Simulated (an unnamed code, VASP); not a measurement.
Two plane-wave programs on SiC

```xyz
12
Lattice="3.0950 0.0000 0.0000 -1.5475 2.6803 0.0000 0.0000 0.0000 15.1864" Properties=species:S:1:pos:R:3 pbc="T T T"
Si    0.0000    0.0000    1.8989
Si    0.0000    0.0000    9.4921
Si    0.0000    1.7869    4.4317
Si    1.5475    0.8934   12.0249
Si    0.0000    1.7869   14.5533
Si    1.5475    0.8934    6.9601
C     0.0000    0.0000   -0.0047
C     0.0000    0.0000    7.5885
C     0.0000    1.7869    2.5335
C     1.5475    0.8934   10.1268
C     0.0000    1.7869   12.6551
C     1.5475    0.8934    5.0619
```

Alike in both runs: task single point; functional r2SCAN; k mesh 12 × 12 × 2; occupations gaussian, width 0.02 eV; no spin polarisation.

|  | VASP | unnamed code |
| --- | --- | --- |
| version | VASP 6.6.1 | unnamed code |
| potentials or method | VASP PAW PBE potentials, release 64 (Si, C) | scalar-relativistic, plane waves, PAW |
| plane-wave cutoff (eV) | 520 | 500 |
| valence electrons in the cell | 48 | 48 |

```tsv
	VASP	unnamed code	unnamed code less VASP
gap on the k mesh at the Fermi level (eV)	2.40	2.39	-0.010
least direct gap on the mesh (eV)	3.55	3.54	-0.012
pressure (GPa)	-3.7	-3.5	+0.17
traceless stress, the component that is largest in VASP (GPa)	0.06	0.05	-0.004
```

VASP's potentials were made for PBE, not for r2SCAN.

Run times:

|  | VASP | unnamed code |
| --- | --- | --- |
| wall time | not given | 62 s |
| run on | 1 core | 2 threads |
| processor | Intel Xeon 8259CL | Intel Xeon Platinum 8488C (Sapphire Rapids) |
| launch command | `mpirun -np 1 vasp_std > vasp.out` | `dft run input.yaml --threads 2 --pin off --max-ram 5120MiB --backend cpu --events-out ev --progress --plain --runs-dir out` |

Each time is that of a single run on a host shared with other jobs, which can slow it. A run may also have computed things that aren't shown. The unnamed code was a development build. These times show the scale of the cost.
